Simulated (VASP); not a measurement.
Write the native input for VASP 6.6.1 that does the following.

```yaml
Task: single point
Functional: r2SCAN
Potentials_or_basis: VASP PAW PBE potentials, release 64 (Pb_d, Se)
Cutoff: 550 eV
k_mesh: 4 × 4 × 6
Occupations: fermi-dirac, width 0.02 eV
Spin: no spin polarisation
Dipole_correction: no
Further_INCAR_settings: ALGO = Normal; EDIFF = 1e-06; NBANDS = 35
```

Crystal: PbSe2.

```xyz
6
Lattice="6.5561 0.0000 0.0000 0.0000 6.5561 0.0000 0.0000 0.0000 4.1935" Properties=species:S:1:pos:R:3 pbc="T T T"
Pb    0.0000    0.0000    0.0000
Pb    3.2780    3.2780    2.0967
Se    1.9897    1.9897    0.0000
Se    1.2883    5.2678    2.0967
Se    5.2678    1.2883    2.0967
Se    4.5663    4.5663    0.0000
```

The input as run:

POSCAR

```
PbSe2
1.0
    6.5560596284      0.0000000000      0.0000000000
    0.0000000000      6.5560596284      0.0000000000
    0.0000000000      0.0000000000      4.1934770081
Pb Se
2 4
Direct
    0.0000000000      0.0000000000      0.0000000000
    0.5000000000      0.5000000000      0.5000000000
    0.3034964799      0.3034964799      0.0000000000
    0.1965035201      0.8034964799      0.5000000000
    0.8034964799      0.1965035201      0.5000000000
    0.6965035201      0.6965035201      0.0000000000
```

INCAR.step1

```
SYSTEM = PbSe2
  ALGO = Normal
  EDIFF = 1E-5
  ENCUT = 550
  GGA = PE
  GGA_COMPAT = .FALSE.
  ISMEAR = -1
  LASPH = .TRUE.
  LCHARG = .FALSE.
  LREAL = .FALSE.
  LWAVE = .TRUE.
  NBANDS = 35
  NELM = 120
  PREC = Accurate
  SIGMA = 0.02
```

INCAR.step2

```
SYSTEM = PbSe2
  ALGO = Normal
  EDIFF = 1E-6
  ENCUT = 550
  GGA_COMPAT = .FALSE.
  ISIF = 2
  ISMEAR = -1
  ISTART = 1
  LASPH = .TRUE.
  LCHARG = .FALSE.
  LMIXTAU = .TRUE.
  LREAL = .FALSE.
  LWAVE = .FALSE.
  METAGGA = R2SCAN
  NBANDS = 35
  NELM = 120
  PREC = Accurate
  SIGMA = 0.02
```

KPOINTS

```
k-points
0
G
  4 4 6
  0 0 0
```

Potentials or basis: VASP PAW PBE potentials, release 64 (Pb_d, Se).

The run is started by

```console
$ cat potpaw_PBE.64/Pb_d/POTCAR potpaw_PBE.64/Se/POTCAR > POTCAR
$ cp INCAR.step1 INCAR
$ mpirun -np 1 vasp_std > vasp.out
$ cp INCAR.step2 INCAR
$ mpirun -np 1 vasp_std > vasp.out
```

Results of the run:

The pressure is 1.6 GPa. The largest force is 0.060 eV/Å and the band gap on the k mesh is zero (bands 26 and 27 overlap by 0.06 eV).

Caveat: the structure was generated, so it needn't be the stable form of PbSe2; semilocal functionals underestimate gaps, and a narrow one can read as zero; the PAW data sets were made with another functional, which shifts forces and pressure a little; spin-orbit coupling is left out, which moves the levels of the heavy elements.

Wall time 8.3 min on 1 thread of Oxide Virtual Turin-like Processor, on a shared host, peak memory 0.35 GiB.
